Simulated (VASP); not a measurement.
Input of a VASP 6.6.1 run:

The input INCAR:

```
ALGO = Fast ; EDIFF = 1E-6
EDIFFG = -0.01 ; ENCUT = 600
GGA = PE ; IBRION = 2
ISIF = 3 ; ISMEAR = 0
LASPH = T ; LCHARG = F
LREAL = F ; LWAVE = F
NELM = 60 ; NSW = 100
PREC = Accurate ; SIGMA = 0.1
```

KPOINTS

```
k-points
0
Gamma
  16 16 16
```

Contents of POSCAR:

```
NaAl
1.0
    3.5955725534      0.0000000000      0.0000000000
    0.0000000000      3.5955725534      0.0000000000
    0.0000000000      0.0000000000      3.5955725534
Na Al
1 1
Direct
    0.0000000000      0.0000000000      0.0000000000
    0.5000000000      0.5000000000      0.5000000000
```

Potentials or basis: VASP PAW PBE potentials, release 64 (Na_pv, Al).

Command:

```sh
$ cat potpaw_PBE.64/Na_pv/POTCAR potpaw_PBE.64/Al/POTCAR > POTCAR
$ mpirun -np 1 vasp_std > vasp.out
```

Task: Predict the space group after relaxing (to 0.1 Å).

Result: Pm-3m (No. 221).

Task: Estimate the band gap on the k mesh.

Result: Zero (bands 5 and 6 overlap by 4.65 eV).

Task: Predict the relaxed volume.

Result: 23.61 Å³/atom.

Task: What does it give for the relaxed cell?

Result: a = 3.614 Å, b = 3.614 Å, c = 3.614 Å, α = 90.00°, β = 90.00°, γ = 90.00°.

Step by step:
| step | energy change (eV) | largest force (eV/Å) | pressure (GPa) | volume (Å³) |
| --- | --- | --- | --- | --- |
| 1 | 0.0000 | 0.0000 | 0.39 | 46.48 |
| 2 | -0.0006 | 0.0000 | 0.18 | 46.87 |
| 3 | -0.0007 | 0.0000 | 0.01 | 47.21 |

Cost: the PBE cell relaxation behind this (2 atoms in its input) needed 56 s (wall time) on one MPI rank of Intel Xeon 6975P-C (Granite Rapids). The host was shared with other jobs, which can slow a run.
